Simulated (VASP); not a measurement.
Wanted: the native input for a VASP 6.6.1 run.

```yaml
Task: single point
Functional: PBE0
Potentials_or_basis: VASP PAW PBE potentials, release 64 (Ga_d, F)
Cutoff: 520 eV
k_mesh: 5 × 5 × 4
Occupations: fermi-dirac, width 0.05 eV
Spin: no spin polarisation
Dipole_correction: no
Grid_for_exact_exchange_PRECFOCK: Normal
Further_INCAR_settings: ALGO = Normal; EDIFF = 1e-06; NBANDS = 17
Share_of_exact_exchange: 0.25
```

GaF:

```
CELL_PARAMETERS angstrom
3.12373 0.00000 0.00000
0.00000 3.12373 0.00000
0.00000 0.00000 3.20798
ATOMIC_POSITIONS crystal
Ga 0.00000 0.00000 0.00000
F 0.50000 0.50000 0.50000
```

The input as run:

POSCAR

```
GaF
1.0
    3.1237254867      0.0000000000      0.0000000000
    0.0000000000      3.1237254867      0.0000000000
    0.0000000000      0.0000000000      3.2079765854
Ga F
1 1
Direct
    0.0000000000      0.0000000000      0.0000000000
    0.5000000000      0.5000000000      0.5000000000
```

INCAR.step1

```
SYSTEM = GaF
PREC     = Accurate       ! precision mode
ENCUT    = 520            ! plane-wave cutoff, eV
EDIFF    = 1E-5           ! SCF threshold, eV
ISMEAR   = -1             ! smearing method
SIGMA    = 0.05           ! smearing width, eV
LREAL    = .False.        ! projectors in reciprocal space
LASPH    = .True.         ! aspherical terms in the spheres
NELM     = 120            ! most SCF steps
ALGO     = Normal         ! electronic algorithm
ISIF     = 2              ! what is computed and relaxed
LWAVE    = .True.         ! write WAVECAR
LCHARG   = .False.        ! write CHGCAR
NBANDS   = 17             ! bands
GGA      = PE             ! functional
GGA_COMPAT= .False.
```

INCAR.step2

```
SYSTEM = GaF
PREC     = Accurate       ! precision mode
ENCUT    = 520            ! plane-wave cutoff, eV
EDIFF    = 1E-6           ! SCF threshold, eV
ISMEAR   = -1             ! smearing method
SIGMA    = 0.05           ! smearing width, eV
LREAL    = .False.        ! projectors in reciprocal space
LASPH    = .True.         ! aspherical terms in the spheres
NELM     = 120            ! most SCF steps
ALGO     = Normal         ! electronic algorithm
ISIF     = 2              ! what is computed and relaxed
LWAVE    = .False.        ! write WAVECAR
LCHARG   = .False.        ! write CHGCAR
GGA      = PE             ! functional
LHFCALC  = .True.         ! exact exchange
AEXX     = 0.25           ! exact-exchange fraction
PRECFOCK = Normal       
NBANDS   = 17             ! bands
ISTART   = 1            
GGA_COMPAT= .False.
```

KPOINTS

```
Automatic mesh
0
Gamma
  5 5 4
  0 0 0
```

Potentials or basis: VASP PAW PBE potentials, release 64 (Ga_d, F).

Run with:

```bash
$ cat potpaw_PBE.64/Ga_d/POTCAR potpaw_PBE.64/F/POTCAR > POTCAR
$ cp INCAR.step1 INCAR
$ mpirun -np 1 vasp_std > vasp.out
$ cp INCAR.step2 INCAR
$ mpirun -np 1 vasp_std > vasp.out
```

Results of the run:

```yaml
Pressure: -0.1 GPa
Band_gap_on_the_k_mesh: 2.52 eV (least direct gap 2.99 eV)
```

Caveat: the k points lie up to 0.49 Å⁻¹ apart; the PAW data sets were made with another functional, which shifts forces and pressure a little.

Wall time 21 min on 1 thread of Oxide Virtual Turin-like Processor, with other jobs on the host, peak memory 0.12 GiB.
